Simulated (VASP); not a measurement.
Runs of VASP 6.6.1 on Ag. The structure is that of space group Im-3m (No. 229), or close to it. The cells are those of the table. This isn't the form of Ag at room conditions, which is fcc.

```tsv
task	cell	k mesh	smearing	gap on the mesh (eV)	pressure (GPa)	relaxed volume (Å³/atom)
relaxation of cell and atoms	relaxed from a = 2.756 Å, angles 109.5°, 1 atom	16 × 16 × 16	fermi-dirac 0.15 eV	none	0.0	16.14
single point	a = 2.756 Å, angles 109.5°, 1 atom	16 × 16 × 16	fermi-dirac 0.15 eV	none	0.2	-
single point	a = 2.811 Å, angles 109.5°, 1 atom	8 × 8 × 8	gaussian 0.1 eV	none	-6.6	-
single point	a = 2.756 Å, angles 109.5°, 1 atom	14 × 14 × 14	gaussian 0.1 eV	none	0.2	-
relaxation of cell and atoms	relaxed from a = 2.811 Å, angles 109.5°, 1 atom	14 × 14 × 14	gaussian 0.1 eV	none	0.0	(a)
```

Alike in all rows: level LDA; potentials or basis VASP PAW LDA potentials, release 64 (Ag); no spin polarisation; cutoff (eV) 500.

Task: Fill in the values left out.

Result: (a) 16.13.

Caveats: the cell stands under tension (at least some runs).

A k mesh can miss the band edges, and the runs leave out spin-orbit coupling on Ag.

A gap of «none» marks levels without a gap at the run's occupations.

Wall times: LDA single point (3 runs), 6.3 to 27 s each; LDA cell relaxation (2 runs), 59 to 86 s each. They ran on one MPI rank of Intel Xeon 8259CL. Launch command: `mpirun -np 1 vasp_std > vasp.out`. This isn't a like-for-like benchmark. The hosts were shared with other jobs.
